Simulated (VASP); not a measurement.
Input of a VASP 6.6.1 run:

The input INCAR:

```
PREC = Accurate ; ENCUT = 520
EDIFF = 1E-7 ; ISMEAR = 0
SIGMA = 0.15 ; LREAL = False
LASPH = True ; NELM = 100
ALGO = Fast ; ISIF = 2
LWAVE = False ; LCHARG = False
GGA = PS ; NBANDS = 41
```

File KPOINTS:

```
regular mesh
0
Gamma
  12 12 10
```

The input POSCAR:

```
Co3Si
1.0
    4.8891302239      0.0000000000      0.0000000000
   -2.4445651119      4.2341109763      0.0000000000
    0.0000000000      0.0000000000      3.9040737741
Co Si
6 2
Direct
    0.1664189026      0.3328378052      0.7500000000
    0.6671621948      0.8335810974      0.7500000000
    0.1664189026      0.8335810974      0.7500000000
    0.8335810974      0.6671621948      0.2500000000
    0.3328378052      0.1664189026      0.2500000000
    0.8335810974      0.1664189026      0.2500000000
    0.6666666667      0.3333333333      0.6731571898
    0.3333333333      0.6666666667      0.1731571898
```

Potentials or basis: VASP PAW PBE potentials, release 64 (Co, Si).

Run with:

```console
$ cat potpaw_PBE.64/Co/POTCAR potpaw_PBE.64/Si/POTCAR > POTCAR
$ mpirun -np 1 vasp_std > vasp.out
```

Q: Predict the pressure.

A: 6.7 GPa.

Q: Estimate the largest force.

A: 3.786 eV/Å.

Stress tensor (GPa, compression positive):
```
 3.99  0.00  0.00
 0.00  3.99  0.00
 0.00  0.00 12.14
```

Caveat: the cell differs from its parent crystal (all Si atoms moved -0.300 Å, as atom 7 along Cartesian [0 0 1]); the stress differs along the axes, from 4 to 12 GPa; the PAW data sets were made with another functional, which shifts forces and pressure a little. Spin polarisation is off, so any magnetic state and its effect on volume and gap are missing.

Timing: the PBEsol single point behind this (8 atoms in its input) needed 4 min on one MPI rank of Intel Xeon 6975P-C (Granite Rapids). The host was shared with other jobs.
